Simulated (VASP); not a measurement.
Write the native input for VASP 6.6.1 that does the following.

```yaml
Task: single point
Functional: r2SCAN
Potentials_or_basis: VASP PAW PBE potentials, release 64 (Se, C)
Cutoff: 520 eV
k_mesh: 6 × 6 × 3
Occupations: fermi-dirac, width 0.05 eV
Spin: no spin polarisation
Dipole_correction: no
Further_INCAR_settings: ALGO = Normal; EDIFF = 1e-06; NBANDS = 25
```

CSe2:

```
Se C
1.0
     3.12826   -2.80452    0.00000
     3.12826    2.80452    0.00000
     0.00000    0.00000    8.69830
Se C
4 2
Direct
  0.22550 0.77450 0.87092
  0.77450 0.22550 0.12908
  0.27450 0.72550 0.37092
  0.72550 0.27450 0.62908
  0.00000 0.00000 0.00000
  0.50000 0.50000 0.50000
```

The input as run:

POSCAR

```
CSe2
1.0
    3.1282620008     -2.8045199418      0.0000000000
    3.1282620008      2.8045199418      0.0000000000
    0.0000000000      0.0000000000      8.6982965903
Se C
4 2
Direct
    0.2254991916      0.7745008084      0.8709219809
    0.7745008084      0.2254991916      0.1290780191
    0.2745008084      0.7254991916      0.3709219809
    0.7254991916      0.2745008084      0.6290780191
    0.0000000000      0.0000000000      0.0000000000
    0.5000000000      0.5000000000      0.5000000000
```

INCAR.step1

```
ALGO = Normal ; EDIFF = 1E-4
ENCUT = 520 ; GGA = PE
ISMEAR = -1 ; LASPH = T
LCHARG = F ; LREAL = F
LWAVE = T ; NBANDS = 25
NELM = 80 ; PREC = Accurate
SIGMA = 0.05
```

INCAR.step2

```
ALGO = Normal ; EDIFF = 1E-6
ENCUT = 520 ; ISIF = 2
ISMEAR = -1 ; ISTART = 1
LASPH = T ; LCHARG = F
LMIXTAU = T ; LREAL = F
LWAVE = F ; METAGGA = R2SCAN
NBANDS = 25 ; NELM = 80
PREC = Accurate ; SIGMA = 0.05
```

KPOINTS

```
k-points
0
Gamma
  6 6 3
```

Potentials or basis: VASP PAW PBE potentials, release 64 (Se, C).

Run with:

```bash
$ cat potpaw_PBE.64/Se/POTCAR potpaw_PBE.64/C/POTCAR > POTCAR
$ cp INCAR.step1 INCAR
$ mpirun -np 1 vasp_std > vasp.out
$ cp INCAR.step2 INCAR
$ mpirun -np 1 vasp_std > vasp.out
```

Results of the run:

| Item | Value |
| --- | --- |
| Pressure | 2.3 GPa |
| Largest force | 0.131 eV/Å |
| Band gap on the k mesh | 1.68 eV (least direct gap 1.96 eV) |

Caveat: the PAW data sets were made with another functional, which shifts forces and pressure a little.

It took 2.6 min on 1 thread of Intel(R) Xeon(R) 6975P-C (Granite Rapids) (shared host), peak memory 0.32 GiB.
